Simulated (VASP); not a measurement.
Wanted: the native input for a VASP 6.6.1 run.

```yaml
Task: single point
Functional: PBEsol
Potentials_or_basis: VASP PAW PBE potentials, release 64 (Si, Co)
Cutoff: 520 eV
k_mesh: 9 × 9 × 1
Occupations: gaussian, width 0.1 eV
Spin: no spin polarisation
Dipole_correction: yes
Further_INCAR_settings: ALGO = Normal; EDIFF = 1e-06; NBANDS = 56; NELMDL = -8
```

The structure of CoSi2 lies in POSCAR:

```
CoSi2
1.0
    3.7564884180      0.0000000000      0.0000000000
   -1.8782442090      3.2532143990      0.0000000000
    0.0000000000      0.0000000000     28.8022197732
Si Co
10 5
Direct
    0.0000000000      0.0000000000      0.2636309684
    0.3333333333      0.6666666667      0.3138893197
    0.6666666667      0.3333333333      0.3660332021
    0.0000000000      0.0000000000      0.4201057062
    0.3333333333      0.6666666667      0.4736513677
    0.6666666667      0.3333333333      0.5263486344
    0.0000000000      0.0000000000      0.5798942927
    0.3333333333      0.6666666667      0.6339667977
    0.6666666667      0.3333333333      0.6861106788
    0.0000000000      0.0000000000      0.7363690328
    0.6666666667      0.3333333333      0.2868041303
    0.3333333333      0.6666666667      0.3939547787
    0.0000000000      0.0000000000      0.5000000008
    0.6666666667      0.3333333333      0.6060452198
    0.3333333333      0.6666666667      0.7131958700
```

These files were run (other wordings do the same):

INCAR

```
SYSTEM = CoSi2
  PREC = Accurate
  ENCUT = 520
  EDIFF = 1E-6
  ISMEAR = 0
  SIGMA = 0.1
  LREAL = .FALSE.
  LASPH = .TRUE.
  NELM = 120
  ALGO = Normal
  ISIF = 2
  LWAVE = .FALSE.
  LCHARG = .FALSE.
  LDIPOL = .TRUE.
  IDIPOL = 3
  DIPOL = 0.5 0.5 0.500
  GGA = PS
  NBANDS = 56
  GGA_COMPAT = .FALSE.
  NELMDL = -8
```

KPOINTS

```
regular mesh
0
G
  9 9 1
  0 0 0
```

Potentials or basis: VASP PAW PBE potentials, release 64 (Si, Co).

Run with:

```sh
$ cat potpaw_PBE.64/Si/POTCAR potpaw_PBE.64/Co/POTCAR > POTCAR
$ mpirun -np 1 vasp_std > vasp.out
```

It gave:

```
Largest force          : 0.020 eV/Å
Band gap on the k mesh : zero (an odd number of electrons rules out a gap without spin polarisation)
```

Caveat: the PAW data sets were made with another functional, which shifts forces and pressure a little; an odd number of electrons without spin polarisation forces a metal; a magnetic or distorted state may lie lower.

Run time: 22 min on 1 thread of Intel Xeon 8259CL, with other jobs on the host, peak memory 0.49 GiB.
